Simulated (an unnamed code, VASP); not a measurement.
## Two plane-wave programs on In2Se3

File INCAR:

```
SYSTEM = In2Se3
ALGO = Normal ; EDIFF = 1E-7
EDIFFG = -0.01 ; ENCUT = 500
GGA = PE ; GGA_COMPAT = .FALSE.
IBRION = 2 ; ISIF = 3
ISMEAR = 0 ; LASPH = .TRUE.
LCHARG = .FALSE. ; LREAL = .FALSE.
LWAVE = .FALSE. ; NELM = 120
NELMIN = 4 ; NSW = 100
PREC = Accurate ; SIGMA = 0.1
```

File KPOINTS:

```
k-points
0
G
  8 8 6
  0 0 0
```

POSCAR

```
In2Se3
1.0
    2.7865882649     -5.4775726179      0.0000000000
    2.7865882649      5.4775726179      0.0000000000
    0.0000000000      0.0000000000      5.9927571627
In Se
2 3
Direct
    0.0000000000      0.0000000000      0.0000000000
    0.0000000000      0.0000000000      0.5000000000
    0.5000000000      0.5000000000      0.5000000000
    0.2517338449      0.7482661551      0.5000000000
    0.7482661551      0.2517338449      0.5000000000
```

Input for the unnamed code:

```yaml
crystal:
  lattice:
    - [2.7865882649, -5.4775726179, 0.0]
    - [2.7865882649, 5.4775726179, 0.0]
    - [0.0, 0.0, 5.9927571627]
  atoms:
    - { symbol: In, position: [0.0, 0.0, 0.0] }
    - { symbol: In, position: [0.0, 0.0, 0.5] }
    - { symbol: Se, position: [0.5, 0.5, 0.5] }
    - { symbol: Se, position: [0.2517338449, 0.7482661551, 0.5] }
    - { symbol: Se, position: [0.7482661551, 0.2517338449, 0.5] }
basis:
  ecutwfc: 420
kpoints:
  mp_grid: { grid: [8, 8, 6] }
hamiltonian:
  xc: pbe
scf:
  occupations: { method: gaussian, width: 0.1 }
output:
  forces: true
  stress: true
  eigenvalues: true
relax:
  adjacent_minimum: "off"
  f_tol: 0.01
  max_steps: 80
  cell: { stress_tol: 0.05 }
```

Alike in both runs: task relaxation of cell and atoms; functional PBE; k mesh 8 × 8 × 6; occupations gaussian, width 0.1 eV; no spin polarisation.

```csv
,VASP,unnamed code
version,VASP 6.6.1,unnamed code
potentials or method,"VASP PAW PBE potentials, release 64 (In_d, Se)","scalar-relativistic, plane waves, PAW"
plane-wave cutoff (eV),500,420
valence electrons in the cell,44,74
```

The unnamed code gave:

- gap on the k mesh at the Fermi level, each at its own relaxed structure (eV): none
- relaxed volume (Å³/atom): 36.66
- relaxed length of the cell vector where the two differ most in proportion (Å): 6.018

Which values does VASP return?

gap on the k mesh at the Fermi level, each at its own relaxed structure (eV): none; relaxed volume (Å³/atom): 36.67; relaxed length of the cell vector where the two differ most in proportion (Å): 6.016.

A gap of «none» marks a metal or a gap that the smearing closes. VASP's potentials hold 44 valence electrons a cell and the unnamed code's 74, so a difference there can come from the potentials and not from the codes.

How long it took:

- unnamed code: 120 s of wall time on 1 thread of an AMD EPYC 7R13 (Zen 3), started by `dft run input.yaml --threads 1 --pin off --max-ram 2560MiB --backend cpu --events-out ev --progress --plain --runs-dir out`.

Each time is that of a single run on a host shared with other jobs, which can slow it. The unnamed code's time covers its whole relaxation, of 5 steps. The unnamed code was a development build. These times show the scale of the cost.
